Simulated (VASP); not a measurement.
# Te (Im-3m) in VASP: a series of runs

Te is run at these levels: PBE; tasks: single point, relaxation of cell and atoms.

Everything below comes from runs of VASP 6.6.1. Logs are shortened: lines on timing, memory, paths and dates and some standing lists are left out, and cuts for length are marked.

## (1) The cell of the first run

The structure is cubic, space group Im-3m (No. 229). The conventional cell has a = 3.891 Å, b = 3.891 Å, c = 3.891 Å, α = 90.00°, β = 90.00°, γ = 90.00°. Te (site symmetry m-3m) has 14 Te at 3.37 to 3.89 Å within 4.4 Å.

## (2) Single point, PBE (volume scaled by 1.03)

File INCAR:

```
SYSTEM = Te
PREC = Accurate
ENCUT = 520
EDIFF = 1E-6
ISMEAR = -1
SIGMA = 0.05
LREAL = .False.
LASPH = .True.
NELM = 100
ALGO = Normal
ISIF = 2
LWAVE = .False.
LCHARG = .False.
GGA = PE
NBANDS = 9
```

File KPOINTS:

```
regular mesh
0
Gamma
  14 14 14
  0 0 0
```

File POSCAR:

```
Te
1.0
   -1.9452744824      1.9452744824      1.9452744824
    1.9452744824     -1.9452744824      1.9452744824
    1.9452744824      1.9452744824     -1.9452744824
Te
1
Direct
    0.0000000000      0.0000000000      0.0000000000
```

Potentials or basis: VASP PAW PBE potentials, release 64 (Te).

On the command line:

```bash
$ cat potpaw_PBE.64/Te/POTCAR > POTCAR
$ mpirun -np 1 vasp_std > vasp.out
```

OUTCAR:

```text
SYSTEM = Te
   PREC = Accurate
   ENCUT = 520
   EDIFF = 1E-6
   ISMEAR = -1
   LREAL = .False.
   LASPH = .True.
   NELM = 100
   ISIF = 2
   GGA = PE

 ion  position               nearest neighbor table
   1  0.000  0.000  0.000-

  LATTYP: Found a body centered cubic cell.
 ALAT       =     3.8905489648

  Lattice vectors:

 A1 = (  -1.9452744824,   1.9452744824,   1.9452744824)
 A2 = (   1.9452744824,  -1.9452744824,   1.9452744824)
 A3 = (   1.9452744824,   1.9452744824,  -1.9452744824)

Analysis of symmetry for initial positions (statically):
=====================================================================
 Subroutine PRICEL returns:
 Original cell was already a primitive cell.

 Routine SETGRP: Setting up the symmetry group for a
 body centered cubic supercell.

 Subroutine GETGRP returns: Found 48 space group operations
 (whereof 48 operations were pure point group operations)
 out of a pool of 48 trial point group operations.

The static configuration has the point symmetry O_h .

Analysis of symmetry for dynamics (positions and initial velocities):
=====================================================================
 Subroutine PRICEL returns:
 Original cell was already a primitive cell.

 Routine SETGRP: Setting up the symmetry group for a
 body centered cubic supercell.

 Subroutine GETGRP returns: Found 48 space group operations
 (whereof 48 operations were pure point group operations)
 out of a pool of 48 trial point group operations.

The dynamic configuration has the point symmetry O_h .

 Subroutine INISYM returns: Found 48 space group operations
 (whereof 48 operations are pure point group operations),
 and found     1 'primitive' translations

----------------------------------------------------------------------------------------

                                     Primitive cell

  volume of cell :      29.4444

  direct lattice vectors                    reciprocal lattice vectors
    -1.945274482  1.945274482  1.945274482     0.000000000  0.257033136  0.257033136
     1.945274482 -1.945274482  1.945274482     0.257033136  0.000000000  0.257033136
     1.945274482  1.945274482 -1.945274482     0.257033136  0.257033136  0.000000000

  length of vectors
     3.369314238  3.369314238  3.369314238     0.363499746  0.363499746  0.363499746

  position of ions in fractional coordinates (direct lattice)
     0.000000000  0.000000000  0.000000000

  ion indices of the primitive-cell ions
   primitive index   ion index
                 1           1

----------------------------------------------------------------------------------------

 KPOINTS: regular mesh

Automatic generation of k-mesh.
 Grid dimensions read from file:
 generate k-points for:   14   14   14

 Generating k-lattice:

  Cartesian coordinates                     Fractional coordinates (reciprocal lattice)
     0.000000000  0.018359510  0.018359510     0.071428571  0.000000000  0.000000000
     0.018359510  0.000000000  0.018359510     0.000000000  0.071428571  0.000000000
     0.018359510  0.018359510  0.000000000     0.000000000  0.000000000  0.071428571

  Length of vectors
     0.025964268  0.025964268  0.025964268

  Shift w.r.t. Gamma in fractional coordinates (k-lattice)
     0.000000000  0.000000000  0.000000000

 Subroutine IBZKPT returns following result:
 ===========================================

 Found    104 irreducible k-points:

 Following reciprocal coordinates:
            Coordinates               Weight
  0.000000  0.000000  0.000000      1.000000
  0.071429  0.000000  0.000000     12.000000
  0.142857  0.000000  0.000000     12.000000
  0.214286  0.000000  0.000000     12.000000
  0.285714  0.000000  0.000000     12.000000
  0.357143  0.000000  0.000000     12.000000
[... 16 lines left out ...]
  0.285714  0.285714  0.000000     24.000000
  0.357143  0.285714  0.000000     24.000000
 [... further k-points ...]
   k-points           NKPTS =    104   k-points in BZ     NKDIM =    104   number of bands    NBANDS=      9
   number of dos      NEDOS =    301   number of ions     NIONS =      1
   total plane-waves  NPLWV =  21952
   dimension x,y,z NGX =    28 NGY =   28 NGZ =   28
   dimension x,y,z NGXF=    56 NGYF=   56 NGZF=   56
   ions per type =               1
   NGX,Y,Z   is equivalent  to a cutoff of  13.82, 13.82, 13.82 a.u.
   NGXF,Y,Z  is equivalent  to a cutoff of  27.63, 27.63, 27.63 a.u.
 SYSTEM =  Te
   PREC   = accura    normal or accurate (medium, high low for compatibility)
   ISTART =      0    job   : 0-new  1-cont  2-samecut
   ICHARG =      2    charge: 1-file 2-atom 10-const
   ISPIN  =      1    spin polarized calculation?
   LNONCOLLINEAR =      F non collinear calculations
   LSORBIT =      F    spin-orbit coupling
   LASPH  =      T    aspherical Exc in radial PAW
   ENCUT  =  520.0 eV  38.22 Ry    6.18 a.u.   6.26  6.26  6.26*2*pi/ulx,y,z
   NELM   =    100;   NELMIN=  2; NELMDL= -5     # of ELM steps
   EDIFF  = 0.1E-05   stopping-criterion for ELM
   LREAL  =      F    real-space projection
   EDIFFG = 0.1E-04   stopping-criterion for IOM
   NSW    =      0    number of steps for IOM
   IBRION =     -1    ionic relax: 0-MD 1-quasi-New 2-CG
   NFREE  =      0    steps in history (QN), initial steepest desc. (CG)
   ISIF   =      2    stress and relaxation
   ISYM   =      2    0-nonsym 1-usesym 2-fastsym
   POTIM  = 0.5000    time-step for ionic-motion
   TEBEG  =    0.0;   TEEND  =   0.0 temperature during run
   PSTRESS=    0.0 pullay stress
   NELECT =       6.0000    total number of electrons
   NUPDOWN=      -1.0000    fix difference up-down
   EMIN   =  10.00;   EMAX   =-10.00  energy-range for DOS
   EFERMI =   0.00;   METHOD = LEGACY
   ISMEAR =    -1;   SIGMA  =   0.05  broadening in eV -4-tet -1-fermi 0-gaus
   EFERMI_NEDOS =   21; number of points for ismear=-14 and -15
   IALGO  =     38    algorithm
   IMIX   =      4    mixing-type and parameters
     AMIX     =   0.40;   BMIX     =  1.00
     AMIX_MAG =   1.60;   BMIX_MAG =  1.00
  volume/ion in A,a.u.               =      29.44       198.70
  Fermi-wavevector in a.u.,A,eV,Ry     =   0.963365  1.820497 12.627197  0.928073
  Thomas-Fermi vector in A             =   2.092904
   LORBIT       =      0    0 simple, 1 ext, 2 COOP (PROOUT), +10 PAW based schemes
   GGA     = PE    functional components
   LHFCALC =     F    Hartree Fock is set to
   AEXX    =    0.0000 exact exchange contribution
   IVDW    =     0    specifies the selected vdW correction
   LEPSILON=     F    determine dielectric tensor
   LRPA    =     F    only Hartree local field effects (RPA)
 non-spin polarized calculation
  energy-cutoff  :      520.00
  volume of cell :       29.44
 maximum number of plane-waves:       806
 NGX is ok and might be reduce to    28
   NGX = 13   NGY = 13   NGZ = 13

 number of electron       5.9999999 magnetization

 Free energy of the ion-electron system (eV)
  ---------------------------------------------------
  ext. energy  EPLUGINS =         0.00000000
  ---------------------------------------------------
  free energy    TOTEN  =        -2.83330898 eV

  energy without entropy =       -2.82625609  energy(sigma->0) =       -2.82978253

 E-fermi :   7.3315     XC(G=0):  -9.9257

 val. band max:        7.3237094274   @ k =   0.2857   0.2143   0.0714
 cond. band min:       7.3350048947   @ k =  -0.4286  -0.4286   0.2143
 fundamental gap:      0.0112954672
 Fermi energy:         7.3314631652

 k-point     1 :       0.0000    0.0000    0.0000
  band No.  band energies     occupation
      1      -6.2157      2.00000
      2      10.1888      0.00000
      3      10.1888      0.00000
      4      10.1888      0.00000
      5      16.7954      0.00000
      6      17.1886      0.00000
      7      17.1886      0.00000
      8      17.1886      0.00000
      9      19.3091      0.00000

 k-point     2 :       0.0714    0.0000    0.0000
  band No.  band energies     occupation
      1      -6.1270      2.00000
      2       9.5562      0.00000
      3       9.9714      0.00000
      4      10.1464      0.00000
      5      16.6457      0.00000
      6      16.7157      0.00000
      7      17.4385      0.00000
      8      17.5626      0.00000
      9      18.4652      0.00000

 k-point     3 :       0.1429    0.0000    0.0000
  band No.  band energies     occupation
      1      -5.8640      2.00000
      2       8.1141      0.00000
      3       9.4440      0.00000
      4      10.0255      0.00000
      5      15.5976      0.00000
      6      15.9291      0.00000
      7      18.1916      0.00000
      8      18.2467      0.00000
      9      18.5586      0.00000

 k-point     4 :       0.2143    0.0000    0.0000
  band No.  band energies     occupation
      1      -5.4372      2.00000
      2       6.4207      2.00000
      3       8.8192      0.00000
      4       9.8467      0.00000
      5      14.6120      0.00000
      6      15.2123      0.00000
      7      18.1977      0.00000
      8      18.6119      0.00000
      9      19.9595      0.00000

 k-point     5 :       0.2857    0.0000    0.0000
  band No.  band energies     occupation
      1      -4.8716      2.00000
      2       4.7495      2.00000
      3       8.2428      0.00000
      4       9.6458      0.00000
      5      13.8444      0.00000
      6      14.6369      0.00000
      7      18.4715      0.00000
      8      19.1709      0.00000
      9      21.6125      0.00000

 k-point     6 :       0.3571    0.0000    0.0000
  band No.  band energies     occupation
      1      -4.2246      2.00000
      2       3.2652      2.00000
      3       7.7931      0.00020
      4       9.4650      0.00000
      5      13.3042      0.00000
      6      14.2207      0.00000
      7      19.0138      0.00000
      8      19.8920      0.00000
      9      23.4370      0.00000
[... 169 lines left out ...]
 k-point    21 :       0.2857    0.2143    0.0000
  band No.  band energies     occupation
      1      -3.5025      2.00000
      2       2.9996      2.00000
      3       5.3356      2.00000
      4       8.5039      0.00000
      5      14.4421      0.00000
      6      16.2628      0.00000
      7      18.9170      0.00000
      8      20.1377      0.00000
      9      21.9347      0.00000

 k-point    22 :       0.3571    0.2143    0.0000
  band No.  band energies     occupation
      1      -3.1090      2.00000
      2       2.4590      2.00000
      3       4.9515      2.00000
      4       8.3894      0.00000
      5      14.3601      0.00000
      6      16.6920      0.00000
      7      18.8773      0.00000
      8      19.5973      0.00000
      9      23.4723      0.00000

 k-point    23 :       0.2857    0.2857    0.0000
  band No.  band energies     occupation
      1      -3.0781      2.00000
      2       2.8604      2.00000
      3       4.2983      2.00000
      4       8.3288      0.00000
      5      14.6820      0.00000
      6      16.7213      0.00000
      7      18.7584      0.00000
      8      20.6156      0.00000
      9      21.9126      0.00000

 k-point    24 :       0.3571    0.2857    0.0000
  band No.  band energies     occupation
      1      -2.9072      2.00000
      2       2.8898      2.00000
      3       3.8389      2.00000
      4       8.2696      0.00000
      5      14.7580      0.00000
      6      17.1849      0.00000
      7      18.0579      0.00000
      8      21.0053      0.00000
      9      22.8869      0.00000

 [... further k-points ...]

------------------------ aborting loop because EDIFF is reached ----------------------------------------

  FORCE on cell =-STRESS in cart. coord.  units (eV):
  Direction    XX          YY          ZZ          XY          YZ          ZX
  --------------------------------------------------------------------------------------
  -------------------------------------------------------------------------------------
  Total       -0.2885409     -0.2885409     -0.2885409      0.0000000      0.0000000      0.0000000
  in kB      -15.7005643    -15.7005643    -15.7005643      0.0000000      0.0000000      0.0000000
  external PRESSURE =     -15.7005643 kB  Pullay stress =       0.0000000 kB

 VOLUME and BASIS-vectors are now :
 -----------------------------------------------------------------------------
  energy-cutoff  :      520.00
  volume of cell :       29.44
      direct lattice vectors                 reciprocal lattice vectors
    -1.945274482  1.945274482  1.945274482     0.000000000  0.257033136  0.257033136
     1.945274482 -1.945274482  1.945274482     0.257033136  0.000000000  0.257033136
     1.945274482  1.945274482 -1.945274482     0.257033136  0.257033136  0.000000000

 POSITION                                       TOTAL-FORCE (eV/Angst)
 -----------------------------------------------------------------------------------
      0.00000      0.00000      0.00000         0.000000     -0.000000     -0.000000
 -----------------------------------------------------------------------------------
    total drift:                                0.000000      0.000000      0.000000

  FREE ENERGIE OF THE ION-ELECTRON SYSTEM (eV)
  ---------------------------------------------------
  free  energy   TOTEN  =        -2.8333089766 eV

  energy  without entropy=       -2.8262560857  energy(sigma->0) =       -2.82978253
```

Run time: 8.7 s. Hardware: 1 thread of Intel Xeon 6975P-C (Granite Rapids), shared host; peak memory 0.17 GiB.

What came out:

```
Free energy            : -2.8333 eV
Pressure               : -1.6 GPa
Band gap on the k mesh : zero (band 3 reaches 10.19 eV, above the bottom of band 4 at 4.56 eV)
```

Caveat: spin-orbit coupling is left out, which moves the levels of the heavy elements.

(Continued in part 2 of 2.)
